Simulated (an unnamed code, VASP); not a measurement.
# One calculation of Be16CO, two programs

INCAR

```
PREC = Accurate ; ENCUT = 1000
EDIFF = 1E-6 ; ISMEAR = 0
SIGMA = 0.1 ; LREAL = Auto
LASPH = T ; NELM = 120
ALGO = Normal ; ISIF = 2
LWAVE = F ; LCHARG = T
LDIPOL = T ; IDIPOL = 3
DIPOL = 0.5 0.5 0.311 ; GGA = PE
LELF = T ; LVHAR = T
LVACPOTAV = T ; NBANDS = 36
GGA_COMPAT = F ; NELMDL = -8
```

KPOINTS

```
regular mesh
0
Gamma
  6 6 1
```

POSCAR

```
Be16CO
1.0
    4.5254381410      0.0000000000      0.0000000000
   -2.2627190705      3.9191443934      0.0000000000
    0.0000000000      0.0000000000     23.4761687145
Be C O
16 1 1
Direct
    0.3333333333      0.1666666667      0.1703855535
    0.3333333333      0.6666666667      0.1703855535
    0.8333333333      0.1666666667      0.1703855535
    0.8333333333      0.6666666667      0.1703855535
    0.1666666667      0.3333333333      0.2463521558
    0.1666666667      0.8333333333      0.2463521558
    0.6666666667      0.3333333333      0.2463521558
    0.6666666667      0.8333333333      0.2463521558
    0.3333333333      0.1666666667      0.3241941575
    0.3333333333      0.6666666667      0.3241941575
    0.8333333333      0.1666666667      0.3241941575
    0.8333333333      0.6666666667      0.3241941575
    0.1666666667      0.3333333333      0.4036505628
    0.1666666667      0.8333333333      0.4036505628
    0.6666666667      0.3333333333      0.4036505628
    0.6666666667      0.8333333333      0.4036505628
    0.1666666667      0.3333333333      0.4939549062
    0.2713124495      0.2286875505      0.5288943324
```

Input for the unnamed code:

```yaml
crystal:
  lattice:
    - [4.525438141, 0.0, 0.0]
    - [-2.2627190705, 3.9191443934, 0.0]
    - [0.0, 0.0, 23.4761687145]
  atoms:
    - { symbol: Be, position: [0.3333333333, 0.1666666667, 0.1703855535] }
    - { symbol: Be, position: [0.3333333333, 0.6666666667, 0.1703855535] }
    - { symbol: Be, position: [0.8333333333, 0.1666666667, 0.1703855535] }
    - { symbol: Be, position: [0.8333333333, 0.6666666667, 0.1703855535] }
    - { symbol: Be, position: [0.1666666667, 0.3333333333, 0.2463521558] }
    - { symbol: Be, position: [0.1666666667, 0.8333333333, 0.2463521558] }
    - { symbol: Be, position: [0.6666666667, 0.3333333333, 0.2463521558] }
    - { symbol: Be, position: [0.6666666667, 0.8333333333, 0.2463521558] }
    - { symbol: Be, position: [0.3333333333, 0.1666666667, 0.3241941575] }
    - { symbol: Be, position: [0.3333333333, 0.6666666667, 0.3241941575] }
    - { symbol: Be, position: [0.8333333333, 0.1666666667, 0.3241941575] }
    - { symbol: Be, position: [0.8333333333, 0.6666666667, 0.3241941575] }
    - { symbol: Be, position: [0.1666666667, 0.3333333333, 0.4036505628] }
    - { symbol: Be, position: [0.1666666667, 0.8333333333, 0.4036505628] }
    - { symbol: Be, position: [0.6666666667, 0.3333333333, 0.4036505628] }
    - { symbol: Be, position: [0.6666666667, 0.8333333333, 0.4036505628] }
    - { symbol: C, position: [0.1666666667, 0.3333333333, 0.4939549062] }
    - { symbol: O, position: [0.2713124495, 0.2286875505, 0.5288943324] }
basis:
  ecutwfc: 420
kpoints:
  mp_grid: { grid: [6, 6, 1] }
hamiltonian:
  xc: pbe
scf:
  occupations: { method: gaussian, width: 0.1 }
output:
  forces: true
  eigenvalues: true
efield:
  axis: 3
  dipole_correction: true
  ramp_width: 0.04
```

Alike in both runs: task single point; functional PBE; k mesh 6 × 6 × 1; occupations gaussian, width 0.1 eV; no spin polarisation.

|  | VASP | unnamed code |
| --- | --- | --- |
| version | VASP 6.6.1 | unnamed code |
| potentials or method | VASP PAW PBE potentials, release 64 (Be, C_h, O_h) | scalar-relativistic, plane waves, PAW |
| plane-wave cutoff (eV) | 1000 | 420 |
| valence electrons in the cell | 42 | 42 |

|  | VASP | unnamed code | unnamed code less VASP |
| --- | --- | --- | --- |
| gap on the k mesh at the Fermi level (eV) | none | none | - |
| rms of the force components (eV/Å) | 0.350 | 0.353 | +0.0034 |
| work function, face that differs most (eV) | 5.09 | 5.09 | +0.002 |

Atom by atom the forces differ by 0.009 eV/Å (rms over components). A gap of «none» marks a metal or a gap that the smearing closes. The functional is the same, so the differences come from potentials, cutoffs and numerics.

Time and hardware:

|  | unnamed code | VASP |
| --- | --- | --- |
| wall time | 4.4 s | not given |
| run on | 4 threads | 1 core |
| processor | AMD EPYC 7R13 (Zen 3) | Intel Xeon Platinum 8375C (Ice Lake) |
| launch command | `dft run input.yaml --threads 4 --pin off --max-ram 12288MiB --backend cpu --events-out ev --progress --plain --runs-dir out` | `mpirun -np 1 vasp_std > vasp.out` |

Each time is that of a single run on a shared host, so it is rough. A run may also have computed things that aren't shown. The unnamed code was a development build. These times show the scale of the cost.
